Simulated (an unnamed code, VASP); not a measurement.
# One calculation of TiIn2Te3, two programs

```
Ti In Te
1.0
     6.36725    0.00000    0.00000
    -3.18363    5.51420    0.00000
     0.00000    0.00000    4.47217
Ti In Te
1 2 3
Direct
  0.00000 0.00000 0.88881
  0.66667 0.33333 0.96314
  0.33333 0.66667 0.96314
  0.50000 0.50000 0.45952
  0.50000 0.00000 0.45952
  0.00000 0.50000 0.45952
```

Change from the starting cell: species swapped into the ErCo3Ge2 type (P6mm, No. 183).

Alike in both runs: task single point; functional PBE; k mesh 3 × 3 × 4; occupations gaussian, width 0.1 eV; no spin polarisation.

```csv
,VASP,unnamed code
version,VASP 6.6.1,unnamed code
potentials or method,"VASP PAW PBE potentials, release 64 (Ti_sv, In_d, Te)","scalar-relativistic, plane waves, PAW"
plane-wave cutoff (eV),520,420
valence electrons in the cell,56,86
```

|  | VASP | unnamed code | unnamed code less VASP |
| --- | --- | --- | --- |
| gap on the k mesh at the Fermi level (eV) | none | none | - |
| pressure (GPa) | 11.9 | 11.9 | -0.02 |
| traceless stress, the component that is largest in VASP (GPa) | 1.60 | 1.60 | -0.005 |
| rms of the force components (eV/Å) | 0.086 | 0.086 | -0.0001 |

Atom by atom the forces differ by 0.000 eV/Å (rms over components). A gap of «none» marks a metal or a gap that the smearing closes. VASP's potentials hold 56 valence electrons a cell and the unnamed code's 86, so a difference there can come from the potentials and not from the codes.

The k mesh is coarse, so the values compare programs but aren't converged. Neither program's run includes spin-orbit coupling.

Run times:

- unnamed code: 14 s of wall time on 1 thread of an Intel Xeon at 2.5 GHz (Skylake/Cascade Lake), started by `dft run input.yaml --threads 1 --pin off --max-ram 2560MiB --backend cpu --events-out ev --progress --plain --runs-dir out`.

Each time is that of a single run on a host shared with other jobs, which can slow it. A time includes anything else that the run computed. The unnamed code was a development build.
